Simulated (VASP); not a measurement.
Al2Si:

```
CELL_PARAMETERS angstrom
-0.06644 3.09875 3.13307
2.98840 2.94720 0.08512
-3.22767 6.04855 -2.91768
ATOMIC_POSITIONS crystal
Al 0.10164 0.12572 0.63087
Al 0.65299 0.62832 0.13373
Al 0.73754 0.74423 0.74870
Al 0.23008 0.27937 0.23731
Si 0.42513 0.35190 0.87177
Si 0.85263 0.87045 0.37763
```

```yaml
Program: VASP 6.6.1
Task: relaxation of cell and atoms
Functional: PBE
Potentials_or_basis: VASP PAW PBE potentials, release 64 (Al, Si)
Cutoff: 600 eV
k_mesh: 6 × 6 × 6
Occupations: gaussian, width 0.2 eV
Spin: no spin polarisation
```

At the start: pressure 2.0 GPa; volume 18.87 Å³/atom.

Problem. How do energy, volume and symmetry change on relaxing?

Solution. Over 44 steps the energy falls by 146.6 meV/atom and the volume is 18.79 Å³/atom (-0.4 %); space group P1 (No. 1, to 0.1 Å) before and after.

The path:
| step | energy change (eV) | largest force (eV/Å) | pressure (GPa) | volume (Å³) |
| --- | --- | --- | --- | --- |
| 1 | 0.0000 | 1.0671 | 1.98 | 113.21 |
| 3 | -0.1982 | 0.4589 | -1.60 | 118.19 |
| 5 | -0.2599 | 0.4236 | 0.91 | 112.98 |
| 7 | -0.3133 | 0.1828 | 0.30 | 113.82 |
| 9 | -0.3242 | 0.1375 | -0.30 | 114.80 |
| 11 | -0.3337 | 0.1981 | -0.73 | 115.47 |
| 13 | -0.3776 | 0.3797 | 0.28 | 113.11 |
| 15 | -0.3883 | 0.4775 | 0.78 | 112.18 |
| 17 | -0.3905 | 0.5452 | 1.12 | 111.62 |
| 19 | -0.4067 | 0.5897 | 1.23 | 111.44 |
| 21 | -0.4327 | 0.6265 | 1.21 | 111.56 |
| 23 | -0.4968 | 0.3089 | -1.23 | 115.48 |
| 25 | -0.5457 | 0.2453 | 0.34 | 112.89 |
| 27 | -0.5715 | 0.2606 | 0.50 | 112.63 |
| 29 | -0.6363 | 0.3580 | -0.18 | 113.65 |
| 31 | -0.6521 | 1.0684 | -1.02 | 115.51 |
| 33 | -0.7730 | 0.6581 | -0.65 | 114.08 |
| 35 | -0.8089 | 0.4601 | 0.10 | 112.88 |
| 37 | -0.8576 | 0.2022 | -0.18 | 113.19 |
| 39 | -0.8756 | 0.1431 | 0.15 | 112.61 |
| 41 | -0.8784 | 0.0423 | -0.20 | 113.09 |
| 43 | -0.8793 | 0.0356 | 0.07 | 112.68 |
| 44 | -0.8795 | 0.0166 | 0.01 | 112.76 |

Final structure:
```
CELL_PARAMETERS angstrom
-0.49082 3.35146 3.37237
2.81401 2.75931 -0.02916
-3.29075 6.15097 -2.18206
ATOMIC_POSITIONS crystal
Al 0.21311 0.06070 0.63988
Al 0.71641 0.58203 0.14573
Al 0.73640 0.74092 0.75216
Al 0.24843 0.26833 0.24468
Si 0.28801 0.41537 0.85697
Si 0.79763 0.93265 0.36058
```

Timing: the PBE cell relaxation behind this (6 atoms in its input) took 50 min of wall time on one MPI rank of AMD EPYC 9R45 (Zen 5). The command was `mpirun -np 1 vasp_std > vasp.out`. The host was shared, so the time is rough.
